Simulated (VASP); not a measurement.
# AgPt3 (Pm-3m) in VASP: a series of runs

Runs on AgPt3. Level: LDA. Tasks: single point, relaxation of cell and atoms.

Program: VASP 6.6.1. These are calculated values, not measurements. Logs are shortened: lines on timing, memory, paths and dates and some standing lists are left out, and cuts for length are marked.

## Step 1: The cell of the first run

Symmetry: Pm-3m, No. 221, cubic system. The conventional cell has a = 3.912 Å, b = 3.912 Å, c = 3.912 Å, α = 90.00°, β = 90.00°, γ = 90.00°. Ag (site symmetry m-3m) has 12 Pt at 2.77 Å within 3.6 Å. Within 3.6 Å of Pt (site symmetry 4/mmm) lie 4 Ag at 2.77 Å and 8 Pt at 2.77 Å.

## Step 2: Single point, LDA

Contents of INCAR:

```
SYSTEM = AgPt3
PREC     = Accurate       ! precision mode
ENCUT    = 500            ! plane-wave cutoff, eV
EDIFF    = 1E-6           ! SCF threshold, eV
ISMEAR   = 1              ! smearing method
SIGMA    = 0.1            ! smearing width, eV
LREAL    = .FALSE.        ! projectors in reciprocal space
LASPH    = .TRUE.         ! aspherical terms in the spheres
NELM     = 120            ! most SCF steps
ALGO     = Normal         ! electronic algorithm
ISIF     = 2              ! what is computed and relaxed
LWAVE    = .FALSE.        ! write WAVECAR
LCHARG   = .FALSE.        ! write CHGCAR
NBANDS   = 28             ! bands
GGA_COMPAT= .FALSE.
```

Contents of KPOINTS:

```
Automatic mesh
0
G
  5 5 5
  0 0 0
```

Contents of POSCAR:

```
AgPt3
1.0
    3.9121095570      0.0000000000      0.0000000000
    0.0000000000      3.9121095570      0.0000000000
    0.0000000000      0.0000000000      3.9121095570
Ag Pt
1 3
Direct
    0.0000000000      0.0000000000      0.0000000000
    0.0000000000      0.5000000000      0.5000000000
    0.5000000000      0.0000000000      0.5000000000
    0.5000000000      0.5000000000      0.0000000000
```

Potentials or basis: VASP PAW LDA potentials, release 64 (Ag, Pt).

Started as:

```sh
$ cat potpaw_LDA.64/Ag/POTCAR potpaw_LDA.64/Pt/POTCAR > POTCAR
$ mpirun -np 1 vasp_std > vasp.out
```

OUTCAR:

```text
SYSTEM = AgPt3
   PREC = Accurate
   ENCUT = 500
   EDIFF = 1E-6
   ISMEAR = 1
   LREAL = .FALSE.
   LASPH = .TRUE.
   NELM = 120
   ISIF = 2

 ion  position               nearest neighbor table
   1  0.000  0.000  0.000-   2 2.77   3 2.77   4 2.77   2 2.77   3 2.77   2 2.77   4 2.77   2 2.77
                             3 2.77   4 2.77   3 2.77   4 2.77
   2  0.000  0.500  0.500-   1 2.77   3 2.77   4 2.77   1 2.77   4 2.77   1 2.77   3 2.77   1 2.77
                             3 2.77   4 2.77   4 2.77   3 2.77
   3  0.500  0.000  0.500-   1 2.77   2 2.77   4 2.77   1 2.77   4 2.77   2 2.77   4 2.77   4 2.77
                             1 2.77   2 2.77   1 2.77   2 2.77
   4  0.500  0.500  0.000-   1 2.77   2 2.77   3 2.77   2 2.77   3 2.77   1 2.77   3 2.77   3 2.77
                             1 2.77   2 2.77   2 2.77   1 2.77

  LATTYP: Found a simple cubic cell.
 ALAT       =     3.9121095570

  Lattice vectors:

 A1 = (   3.9121095570,   0.0000000000,   0.0000000000)
 A2 = (   0.0000000000,   3.9121095570,   0.0000000000)
 A3 = (   0.0000000000,   0.0000000000,   3.9121095570)

Analysis of symmetry for initial positions (statically):
=====================================================================
 Subroutine PRICEL returns:
 Original cell was already a primitive cell.

 Routine SETGRP: Setting up the symmetry group for a
 simple cubic supercell.

 Subroutine GETGRP returns: Found 48 space group operations
 (whereof 48 operations were pure point group operations)
 out of a pool of 48 trial point group operations.

The static configuration has the point symmetry O_h .

Analysis of symmetry for dynamics (positions and initial velocities):
=====================================================================
 Subroutine PRICEL returns:
 Original cell was already a primitive cell.

 Routine SETGRP: Setting up the symmetry group for a
 simple cubic supercell.

 Subroutine GETGRP returns: Found 48 space group operations
 (whereof 48 operations were pure point group operations)
 out of a pool of 48 trial point group operations.

The dynamic configuration has the point symmetry O_h .

 Subroutine INISYM returns: Found 48 space group operations
 (whereof 48 operations are pure point group operations),
 and found     1 'primitive' translations

----------------------------------------------------------------------------------------

                                     Primitive cell

  volume of cell :      59.8733

  direct lattice vectors                    reciprocal lattice vectors
     3.912109557  0.000000000  0.000000000     0.255616563  0.000000000  0.000000000
     0.000000000  3.912109557  0.000000000     0.000000000  0.255616563  0.000000000
     0.000000000  0.000000000  3.912109557     0.000000000  0.000000000  0.255616563

  length of vectors
     3.912109557  3.912109557  3.912109557     0.255616563  0.255616563  0.255616563

  position of ions in fractional coordinates (direct lattice)
     0.000000000  0.000000000  0.000000000
     0.000000000  0.500000000  0.500000000
     0.500000000  0.000000000  0.500000000
     0.500000000  0.500000000  0.000000000

  ion indices of the primitive-cell ions
   primitive index   ion index
                 1           1
                 2           2
                 3           3
                 4           4

----------------------------------------------------------------------------------------

 KPOINTS: Automatic mesh

Automatic generation of k-mesh.
 Grid dimensions read from file:
 generate k-points for:    5    5    5

 Generating k-lattice:

  Cartesian coordinates                     Fractional coordinates (reciprocal lattice)
     0.051123313  0.000000000  0.000000000     0.200000000  0.000000000  0.000000000
     0.000000000  0.051123313  0.000000000     0.000000000  0.200000000  0.000000000
     0.000000000  0.000000000  0.051123313     0.000000000  0.000000000  0.200000000

  Length of vectors
     0.051123313  0.051123313  0.051123313

  Shift w.r.t. Gamma in fractional coordinates (k-lattice)
     0.000000000  0.000000000  0.000000000

 Subroutine IBZKPT returns following result:
 ===========================================

 Found     10 irreducible k-points:

 Following reciprocal coordinates:
            Coordinates               Weight
  0.000000  0.000000  0.000000      1.000000
  0.200000  0.000000  0.000000      6.000000
  0.400000  0.000000  0.000000      6.000000
  0.200000  0.200000  0.000000     12.000000
  0.400000  0.200000  0.000000     24.000000
  0.400000  0.400000  0.000000     12.000000
  0.200000  0.200000  0.200000      8.000000
  0.400000  0.200000  0.200000     24.000000
  0.400000  0.400000  0.200000     24.000000
  0.400000  0.400000  0.400000      8.000000
   k-points           NKPTS =     10   k-points in BZ     NKDIM =     10   number of bands    NBANDS=     28
   number of dos      NEDOS =    301   number of ions     NIONS =      4
   total plane-waves  NPLWV =  27000
   dimension x,y,z NGX =    30 NGY =   30 NGZ =   30
   dimension x,y,z NGXF=    60 NGYF=   60 NGZF=   60
   ions per type =               1   3
   NGX,Y,Z   is equivalent  to a cutoff of  12.75, 12.75, 12.75 a.u.
   NGXF,Y,Z  is equivalent  to a cutoff of  25.50, 25.50, 25.50 a.u.
 SYSTEM =  AgPt3
   PREC   = accura    normal or accurate (medium, high low for compatibility)
   ISTART =      0    job   : 0-new  1-cont  2-samecut
   ICHARG =      2    charge: 1-file 2-atom 10-const
   ISPIN  =      1    spin polarized calculation?
   LNONCOLLINEAR =      F non collinear calculations
   LSORBIT =      F    spin-orbit coupling
   LASPH  =      T    aspherical Exc in radial PAW
   ENCUT  =  500.0 eV  36.75 Ry    6.06 a.u.   7.13  7.13  7.13*2*pi/ulx,y,z
   NELM   =    120;   NELMIN=  2; NELMDL= -5     # of ELM steps
   EDIFF  = 0.1E-05   stopping-criterion for ELM
   LREAL  =      F    real-space projection
   EDIFFG = 0.1E-04   stopping-criterion for IOM
   NSW    =      0    number of steps for IOM
   IBRION =     -1    ionic relax: 0-MD 1-quasi-New 2-CG
   NFREE  =      0    steps in history (QN), initial steepest desc. (CG)
   ISIF   =      2    stress and relaxation
   ISYM   =      2    0-nonsym 1-usesym 2-fastsym
   POTIM  = 0.5000    time-step for ionic-motion
   TEBEG  =    0.0;   TEEND  =   0.0 temperature during run
   PSTRESS=    0.0 pullay stress
   NELECT =      41.0000    total number of electrons
   NUPDOWN=      -1.0000    fix difference up-down
   EMIN   =  10.00;   EMAX   =-10.00  energy-range for DOS
   EFERMI =   0.00;   METHOD = LEGACY
   ISMEAR =     1;   SIGMA  =   0.10  broadening in eV -4-tet -1-fermi 0-gaus
   EFERMI_NEDOS =   21; number of points for ismear=-14 and -15
   IALGO  =     38    algorithm
   IMIX   =      4    mixing-type and parameters
     AMIX     =   0.40;   BMIX     =  1.00
     AMIX_MAG =   1.60;   BMIX_MAG =  1.00
  volume/ion in A,a.u.               =      14.97       101.01
  Fermi-wavevector in a.u.,A,eV,Ry     =   1.442974  2.726825 28.329688  2.082173
  Thomas-Fermi vector in A             =   2.561434
   LORBIT       =      0    0 simple, 1 ext, 2 COOP (PROOUT), +10 PAW based schemes
   GGA     = CA    functional components
   LHFCALC =     F    Hartree Fock is set to
   AEXX    =    0.0000 exact exchange contribution
   IVDW    =     0    specifies the selected vdW correction
   LEPSILON=     F    determine dielectric tensor
   LRPA    =     F    only Hartree local field effects (RPA)
 non-spin polarized calculation
 Methfessel and Paxton  Order N= 1 SIGMA  =   0.10
  energy-cutoff  :      500.00
  volume of cell :       59.87
 maximum number of plane-waves:      1532
 NGX is ok and might be reduce to    30

 number of electron      41.0000015 magnetization

 Free energy of the ion-electron system (eV)
  ---------------------------------------------------
  ext. energy  EPLUGINS =         0.00000000
  ---------------------------------------------------
  free energy    TOTEN  =       -26.09284191 eV

  energy without entropy =      -26.08746629  energy(sigma->0) =      -26.09105004

 E-fermi :  10.7011     XC(G=0): -13.6390

 val. band max:       10.6833292297   @ k =   0.4000   0.2000   0.0000
 cond. band min:      10.7262033481   @ k =   0.4000   0.2000   0.0000
 fundamental gap:      0.0428741184
 Fermi energy:        10.7010871791

 k-point     1 :       0.0000    0.0000    0.0000
  band No.  band energies     occupation
      1       0.9861      2.00000
      2       3.7449      2.00000
      3       3.7449      2.00000
      4       3.8914      2.00000
      5       4.1518      2.00000
      6       4.1518      2.00000
[... 20 lines left out ...]
     27      20.8065      0.00000
     28      22.0315      0.00000

 k-point     2 :       0.2000    0.0000    0.0000
  band No.  band energies     occupation
      1       1.5006      2.00000
      2       3.9564      2.00000
      3       4.0805      2.00000
      4       4.2306      2.00000
      5       4.3499      2.00000
      6       4.4583      2.00000
[... 20 lines left out ...]
     27      21.7466      0.00000
     28      21.7466      0.00000

 k-point     3 :       0.4000    0.0000    0.0000
  band No.  band energies     occupation
      1       2.8400      2.00000
      2       4.1060      2.00000
      3       4.7656      2.00000
      4       4.8832      2.00000
      5       5.0125      2.00000
      6       5.3286      2.00000
[... 20 lines left out ...]
     27      20.0849      0.00000
     28      20.0849      0.00000

 k-point     4 :       0.2000    0.2000    0.0000
  band No.  band energies     occupation
      1       1.9782      2.00000
      2       4.2573      2.00000
      3       4.2781      2.00000
      4       4.4723      2.00000
      5       4.6118      2.00000
      6       4.6523      2.00000
[... 144 lines left out ...]
     27      21.4166      0.00000
     28      23.7230      0.00000

 k-point     9 :       0.4000    0.4000    0.2000
  band No.  band energies     occupation
      1       3.7941      2.00000
      2       4.3119      2.00000
      3       4.4050      2.00000
      4       4.8914      2.00000
      5       5.7925      2.00000
      6       6.0983      2.00000
[... 20 lines left out ...]
     27      19.2240      0.00000
     28      21.2626      0.00000

 k-point    10 :       0.4000    0.4000    0.4000
  band No.  band energies     occupation
      1       3.5405      2.00000
      2       3.7798      2.00000
      3       3.7798      2.00000
      4       4.3081      2.00000
      5       6.1149      2.00000
      6       6.1149      2.00000
[... 20 lines left out ...]
     27      17.3830      0.00000
     28      18.9179      0.00000

------------------------ aborting loop because EDIFF is reached ----------------------------------------

  FORCE on cell =-STRESS in cart. coord.  units (eV):
  Direction    XX          YY          ZZ          XY          YZ          ZX
  --------------------------------------------------------------------------------------
  -------------------------------------------------------------------------------------
  Total        0.3770910      0.3770910      0.3770910      0.0000000      0.0000000      0.0000000
  in kB       10.0907553     10.0907553     10.0907553      0.0000000      0.0000000      0.0000000
  external PRESSURE =      10.0907553 kB  Pullay stress =       0.0000000 kB

 VOLUME and BASIS-vectors are now :
 -----------------------------------------------------------------------------
  energy-cutoff  :      500.00
  volume of cell :       59.87
      direct lattice vectors                 reciprocal lattice vectors
     3.912109557  0.000000000  0.000000000     0.255616563  0.000000000  0.000000000
     0.000000000  3.912109557  0.000000000     0.000000000  0.255616563  0.000000000
     0.000000000  0.000000000  3.912109557     0.000000000  0.000000000  0.255616563

 POSITION                                       TOTAL-FORCE (eV/Angst)
 -----------------------------------------------------------------------------------
      0.00000      0.00000      0.00000         0.000000      0.000000      0.000000
      0.00000      1.95605      1.95605         0.000000      0.000000      0.000000
      1.95605      0.00000      1.95605         0.000000      0.000000      0.000000
      1.95605      1.95605      0.00000         0.000000      0.000000      0.000000
 -----------------------------------------------------------------------------------
    total drift:                                0.000000      0.000000     -0.000000

  FREE ENERGIE OF THE ION-ELECTRON SYSTEM (eV)
  ---------------------------------------------------
  free  energy   TOTEN  =       -26.0928419145 eV

  energy  without entropy=      -26.0874662941  energy(sigma->0) =      -26.09105004
```

It took 14 s on 1 thread of Intel Xeon 8481C, shared host; peak memory 0.15 GiB.

Results:

```yaml
Free_energy: -26.0928 eV
Pressure: 1.0 GPa
Band_gap_on_the_k_mesh: zero (an odd number of electrons rules out a gap without spin polarisation)
```

Levels at points of the mesh, in eV from the Fermi level:
| k point | band 16 | band 17 | band 18 | band 19 | band 20 | band 21 | band 22 | band 23 | band 24 | band 25 |
| --- | --- | --- | --- | --- | --- | --- | --- | --- | --- | --- |
| (0.00, 0.00, 0.00) | -0.43 | -0.43 | 0.32 | 0.73 | 0.73 | 0.73 | 1.95 | 1.95 | 1.95 | 8.64 |

Caveat: spin-orbit coupling is left out, which moves the levels of the heavy elements.

[end of part 1 of 3]

The gap in the log of VASP goes by the Fermi energy; the results here count the filled bands.